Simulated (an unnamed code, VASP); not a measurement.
One calculation of Ta, two programs

```
Ta
1.0
    -1.52664    1.52664    1.59302
     1.52664   -1.52664    1.59302
     1.52664    1.52664   -1.59302
Ta
1
Direct
  0.00000 0.00000 0.00000
```

Change from the starting cell: strain -0.080 along x and y, -0.040 along z, atoms carried along.

Alike in both runs: task single point; functional PBE; k mesh 26 × 26 × 26; occupations gaussian, width 0.15 eV; no spin polarisation.

|  | VASP | unnamed code |
| --- | --- | --- |
| version | VASP 6.6.1 | unnamed code |
| potentials or method | VASP PAW PBE potentials, release 64 (Ta_pv) | scalar-relativistic, plane waves, PAW |
| plane-wave cutoff (eV) | 520 | 420 |
| valence electrons in the cell | 11 | 13 |

```csv
,VASP,unnamed code,unnamed code less VASP
gap on the k mesh at the Fermi level (eV),none,none,-
pressure (GPa),60.5,59.8,-0.70
"traceless stress, the component that is largest in VASP (GPa)",-5.71,-5.72,-0.010
```

A gap of «none» marks a metal or a gap that the smearing closes. Both programs put the cell under a high pressure, so it lies far from rest at this level. VASP's potentials hold 11 valence electrons a cell and the unnamed code's 13, so a difference there can come from the potentials and not from the codes.

Neither program's run includes spin-orbit coupling. Noted on VASP's run: the cell as given lies far from equilibrium.

Run times:

- unnamed code: 11 s of wall time on 2 threads of an Intel Xeon at 2.5 GHz (Skylake/Cascade Lake), started by `dft run input.yaml --threads 2 --pin off --max-ram 5120MiB --backend cpu --events-out ev --progress --plain --runs-dir out`.

Each run was timed once on a host shared with other jobs, which can slow it. A run may also have computed things that aren't shown. The unnamed code was a development build. These times show the scale of the cost.
